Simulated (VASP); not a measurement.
# Fe (P6_3/mmc) in VASP: notebook

Runs on Fe. Level: PBE. Tasks: single point.

All numbers are computed with VASP 6.6.1; they aren't measurements. Logs are shortened: lines on timing, memory, paths and dates and some standing lists are left out, and cuts for length are marked.

**1. The cell of the first run**

Symmetry: P6_3/mmc, No. 194, hexagonal system. The conventional cell has a = 2.545 Å, b = 2.545 Å, c = 8.193 Å, α = 90.00°, β = 90.00°, γ = 120.00°. Fe (site symmetry -3m) has 12 Fe at 2.52 to 2.55 Å within 3.3 Å. Fe (site symmetry -6m2) has 12 Fe at 2.52 to 2.55 Å within 3.3 Å.

**2. Single point, PBE (volume scaled by 1.12)**

INCAR

```
PREC     = Accurate       # precision mode
ENCUT    = 520            # plane-wave cutoff, eV
EDIFF    = 1E-6           # SCF threshold, eV
ISMEAR   = -1             # smearing method
SIGMA    = 0.1            # smearing width, eV
LREAL    = False          # projectors in reciprocal space
LASPH    = True           # aspherical terms in the spheres
NELM     = 100            # most SCF steps
ALGO     = Normal         # electronic algorithm
ISIF     = 2              # what is computed and relaxed
LWAVE    = False          # write WAVECAR
LCHARG   = False          # write CHGCAR
GGA      = PE             # functional
NBANDS   = 24             # bands
```

KPOINTS

```
regular mesh
0
Gamma
  17 17 5
```

POSCAR

```
Fe
1.0
    2.5453869589      0.0000000000      0.0000000000
   -1.2726934795      2.2043697688      0.0000000000
    0.0000000000      0.0000000000      8.1931231552
Fe
4
Direct
    1.0000000000      1.0000000000      0.0000000000
    0.0000000000      0.0000000000      0.5000000000
    0.3333333333      0.6666666667      0.2500000000
    0.6666666667      0.3333333333      0.7500000000
```

Potentials or basis: VASP PAW PBE potentials, release 64 (Fe).

Command:

```bash
$ cat potpaw_PBE.64/Fe/POTCAR > POTCAR
$ mpirun -np 1 vasp_std > vasp.out
```

OUTCAR:

```text
PREC = Accurate
   ENCUT = 520
   EDIFF = 1E-6
   ISMEAR = -1
   LREAL = False
   LASPH = True
   NELM = 100
   ISIF = 2
   GGA = PE

 ion  position               nearest neighbor table
   1  0.000  0.000  0.000-   3 2.52   4 2.52   3 2.52   4 2.52   4 2.52   3 2.52
   2  0.000  0.000  0.500-   3 2.52   4 2.52   3 2.52   4 2.52   4 2.52   3 2.52
   3  0.333  0.667  0.250-   1 2.52   2 2.52   1 2.52   2 2.52   1 2.52   2 2.52
   4  0.667  0.333  0.750-   1 2.52   2 2.52   1 2.52   2 2.52   1 2.52   2 2.52

  LATTYP: Found a hexagonal cell.
 ALAT       =     2.5453869589
 C/A-ratio  =     3.2188124193

  Lattice vectors:

 A1 = (   2.5453869589,   0.0000000000,   0.0000000000)
 A2 = (  -1.2726934795,   2.2043697688,   0.0000000000)
 A3 = (   0.0000000000,   0.0000000000,   8.1931231552)

Analysis of symmetry for initial positions (statically):
=====================================================================
 Subroutine PRICEL returns:
 Original cell was already a primitive cell.

 Routine SETGRP: Setting up the symmetry group for a
 hexagonal supercell.

 Subroutine GETGRP returns: Found 24 space group operations
 (whereof 12 operations were pure point group operations)
 out of a pool of 24 trial point group operations.

The static configuration has the point symmetry D_3d.
 The point group associated with its full space group is D_6h.

Analysis of symmetry for dynamics (positions and initial velocities):
=====================================================================
 Subroutine PRICEL returns:
 Original cell was already a primitive cell.

 Routine SETGRP: Setting up the symmetry group for a
 hexagonal supercell.

 Subroutine GETGRP returns: Found 24 space group operations
 (whereof 12 operations were pure point group operations)
 out of a pool of 24 trial point group operations.

The dynamic configuration has the point symmetry D_3d.
 The point group associated with its full space group is D_6h.

 Subroutine INISYM returns: Found 24 space group operations
 (whereof 12 operations are pure point group operations),
 and found     1 'primitive' translations

----------------------------------------------------------------------------------------

                                     Primitive cell

  volume of cell :      45.9714

  direct lattice vectors                    reciprocal lattice vectors
     2.545386959  0.000000000  0.000000000     0.392867574  0.226822200  0.000000000
    -1.272693480  2.204369769  0.000000000     0.000000000  0.453644399  0.000000000
[... 84 lines left out ...]
   LNONCOLLINEAR =      F non collinear calculations
   LSORBIT =      F    spin-orbit coupling
   LASPH  =      T    aspherical Exc in radial PAW
   ENCUT  =  520.0 eV  38.22 Ry    6.18 a.u.   4.73  4.73 15.23*2*pi/ulx,y,z
   NELM   =    100;   NELMIN=  2; NELMDL= -5     # of ELM steps
   EDIFF  = 0.1E-05   stopping-criterion for ELM
   LREAL  =      F    real-space projection
   EDIFFG = 0.1E-04   stopping-criterion for IOM
   NSW    =      0    number of steps for IOM
   IBRION =     -1    ionic relax: 0-MD 1-quasi-New 2-CG
   NFREE  =      0    steps in history (QN), initial steepest desc. (CG)
   ISIF   =      2    stress and relaxation
   ISYM   =      2    0-nonsym 1-usesym 2-fastsym
   POTIM  = 0.5000    time-step for ionic-motion
   TEBEG  =    0.0;   TEEND  =   0.0 temperature during run
   PSTRESS=    0.0 pullay stress
   NELECT =      32.0000    total number of electrons
   NUPDOWN=      -1.0000    fix difference up-down
   EMIN   =  10.00;   EMAX   =-10.00  energy-range for DOS
   EFERMI =   0.00;   METHOD = LEGACY
   ISMEAR =    -1;   SIGMA  =   0.10  broadening in eV -4-tet -1-fermi 0-gaus
   EFERMI_NEDOS =   21; number of points for ismear=-14 and -15
   IALGO  =     38    algorithm
   IMIX   =      4    mixing-type and parameters
     AMIX     =   0.40;   BMIX     =  1.00
     AMIX_MAG =   1.60;   BMIX_MAG =  1.00
  volume/ion in A,a.u.               =      11.49        77.56
  Fermi-wavevector in a.u.,A,eV,Ry     =   1.450871  2.741749 28.640641  2.105028
  Thomas-Fermi vector in A             =   2.568434
   LORBIT       =      0    0 simple, 1 ext, 2 COOP (PROOUT), +10 PAW based schemes
   GGA     = PE    functional components
   LHFCALC =     F    Hartree Fock is set to
   AEXX    =    0.0000 exact exchange contribution
   IVDW    =     0    specifies the selected vdW correction
   LEPSILON=     F    determine dielectric tensor
   LRPA    =     F    only Hartree local field effects (RPA)
 non-spin polarized calculation
  energy-cutoff  :      520.00
  volume of cell :       45.97
 maximum number of plane-waves:      1255
 NGX is ok and might be reduce to    20
   NGX =  9   NGY =  9   NGZ = 31

 number of electron      31.9999993 magnetization

 Free energy of the ion-electron system (eV)
  ---------------------------------------------------
  ext. energy  EPLUGINS =         0.00000000
  ---------------------------------------------------
  free energy    TOTEN  =       -32.06951382 eV

  energy without entropy =      -31.80461265  energy(sigma->0) =      -31.93706324

 E-fermi :   5.6073     XC(G=0): -13.1012

 val. band max:        5.6067872188   @ k =   0.3529   0.2941   0.0000
 cond. band min:       5.6073213701   @ k =   0.1765  -0.0000   0.2000
 fundamental gap:      0.0005341512
 Fermi energy:         5.6073044174

 k-point     1 :       0.0000    0.0000    0.0000
  band No.  band energies     occupation
      1      -2.6043      2.00000
      2      -0.3923      2.00000
      3      -0.3864      2.00000
      4       1.3674      2.00000
      5       3.8047      2.00000
      6       3.8089      2.00000
[... 637 lines left out ...]
     23       7.1177      0.00000
     24      12.0278      0.00000

 [... further k-points ...]
[... 5 lines left out ...]
  --------------------------------------------------------------------------------------
  -------------------------------------------------------------------------------------
  Total       -7.1292072     -7.1292072     -7.2789535      0.0000000      0.0000000     -0.0000000
  in kB     -248.4643451   -248.4643451   -253.6832441      0.0000000      0.0000000     -0.0000000
  external PRESSURE =    -250.2039781 kB  Pullay stress =       0.0000000 kB

 VOLUME and BASIS-vectors are now :
 -----------------------------------------------------------------------------
  energy-cutoff  :      520.00
  volume of cell :       45.97
      direct lattice vectors                 reciprocal lattice vectors
     2.545386959  0.000000000  0.000000000     0.392867574  0.226822200  0.000000000
    -1.272693480  2.204369769  0.000000000     0.000000000  0.453644399  0.000000000
     0.000000000  0.000000000  8.193123155     0.000000000  0.000000000  0.122053578

 POSITION                                       TOTAL-FORCE (eV/Angst)
 -----------------------------------------------------------------------------------
      0.00000      0.00000      0.00000         0.000000      0.000000      0.000000
      0.00000      0.00000      4.09656         0.000000      0.000000      0.000000
     -0.00000      1.46958      2.04828        -0.000000      0.000000      0.000000
      1.27269      0.73479      6.14484        -0.000000     -0.000000      0.000000
 -----------------------------------------------------------------------------------
    total drift:                                0.000000     -0.000000      0.000000

  FREE ENERGIE OF THE ION-ELECTRON SYSTEM (eV)
  ---------------------------------------------------
  free  energy   TOTEN  =       -32.0695138219 eV

  energy  without entropy=      -31.8046126545  energy(sigma->0) =      -31.93706324
```

OSZICAR:

```text
N       E                     dE             d eps       ncg     rms          rms(c)
DAV:   1     0.223267687829E+03    0.22327E+03   -0.14044E+04  4832   0.174E+03
DAV:   2    -0.250950178300E+02   -0.24836E+03   -0.23290E+03  4832   0.343E+02
DAV:   3    -0.383603225303E+02   -0.13265E+02   -0.11563E+02  5416   0.109E+02
DAV:   4    -0.387311376904E+02   -0.37082E+00   -0.36158E+00  4944   0.194E+01
DAV:   5    -0.387349670430E+02   -0.38294E-02   -0.38280E-02  5144   0.160E+00    0.222E+01
DAV:   6    -0.328682958922E+02    0.58667E+01   -0.54482E+01  4808   0.103E+02    0.667E+00
DAV:   7    -0.322498657520E+02    0.61843E+00   -0.51583E+00  5040   0.337E+01    0.594E+00
DAV:   8    -0.325911038582E+02   -0.34124E+00   -0.25912E+00  5792   0.295E+01    0.108E+01
DAV:   9    -0.320904771125E+02    0.50063E+00   -0.83210E-01  6104   0.176E+01    0.843E-01
DAV:  10    -0.320742687349E+02    0.16208E-01   -0.34108E-02  5128   0.193E+00    0.326E-01
DAV:  11    -0.320696061174E+02    0.46626E-02   -0.18408E-03  5680   0.446E-01    0.635E-02
DAV:  12    -0.320695156218E+02    0.90496E-04   -0.32947E-04  4792   0.275E-01    0.338E-02
DAV:  13    -0.320695138168E+02    0.18050E-05   -0.15320E-05  5296   0.573E-02    0.129E-02
DAV:  14    -0.320695138219E+02   -0.50977E-08   -0.14816E-06  2528   0.155E-02
   1 F= -.32069514E+02 E0= -.31937063E+02  d E =-.264901E+00
```

stdout:

```text
POSCAR found type information on POSCAR Fe
 POSCAR found :  1 types and       4 ions
 scaLAPACK will be used
 LDA part: xc-table for (Slater+PW92), standard interpolation
 POSCAR, INCAR and KPOINTS ok, starting setup
 FFT: planning ... GRIDC
 FFT: planning ... GRID_SOFT
 FFT: planning ... GRID
 WAVECAR not read
 entering main loop
```

Run time: 55 s. Hardware: 1 thread of Intel Xeon 6975P-C (Granite Rapids), shared host; peak memory 0.21 GiB.

Results:

```
Free energy            : -32.0695 eV
Pressure               : -25.0 GPa
Band gap on the k mesh : zero (band 16 reaches 6.37 eV, above the bottom of band 17 at 4.93 eV)
```

Levels at points of the mesh, in eV from the Fermi level:
| k point | band 12 | band 13 | band 14 | band 15 | band 16 | band 17 | band 18 | band 19 | band 20 | band 21 |
| --- | --- | --- | --- | --- | --- | --- | --- | --- | --- | --- |
| (0.00, 0.00, 0.00) | -1.17 | -1.17 | -1.10 | -1.10 | -0.39 | -0.39 | -0.01 | -0.01 | 0.28 | 0.28 |

Caveat: the cell differs from its parent crystal (volume scaled by 1.12); the run has no spin polarisation. Spin polarisation is off, so any magnetic state and its effect on volume and gap are missing.

**3. Single point, PBE**

This run uses another cell than the first one, of 10.26 Å³/atom, 0.893 times its volume.

INCAR

```
PREC = Accurate ; ENCUT = 520
EDIFF = 1E-6 ; ISMEAR = -1
SIGMA = 0.1 ; LREAL = F
LASPH = T ; NELM = 100
ALGO = Normal ; ISIF = 2
LWAVE = F ; LCHARG = F
GGA = PE ; NBANDS = 24
```

KPOINTS

```
regular mesh
0
Gamma
  19 19 6
```

POSCAR

```
Fe
1.0
    2.4510253733      0.0000000000      0.0000000000
   -1.2255126867      2.1226502386      0.0000000000
    0.0000000000      0.0000000000      7.8893909116
Fe
4
Direct
    1.0000000000      1.0000000000      0.0000000000
    0.0000000000      0.0000000000      0.5000000000
    0.3333333333      0.6666666667      0.2500000000
    0.6666666667      0.3333333333      0.7500000000
```

Potentials or basis: VASP PAW PBE potentials, release 64 (Fe).

Command:

```bash
$ cat potpaw_PBE.64/Fe/POTCAR > POTCAR
$ mpirun -np 1 vasp_std > vasp.out
```

Wall time 69 s (1 thread of Intel Xeon 6975P-C (Granite Rapids), shared host); peak memory 0.24 GiB.

Results (log left out):

```
Free energy            : -32.5048 eV
Pressure               : -0.6 GPa
Band gap on the k mesh : zero (band 16 reaches 7.74 eV, above the bottom of band 17 at 6.04 eV)
```

Levels at points of the mesh, in eV from the Fermi level:
| k point | band 14 | band 15 | band 16 | band 17 | band 18 | band 19 |
| --- | --- | --- | --- | --- | --- | --- |
| (0.00, 0.00, 0.00) | -1.31 | -1.31 | -0.46 | -0.46 | -0.02 | -0.02 |
| (0.00, 0.00, 0.50) | -1.50 | -1.18 | -1.18 | -0.22 | -0.22 | -0.22 |

Caveat: the run has no spin polarisation.
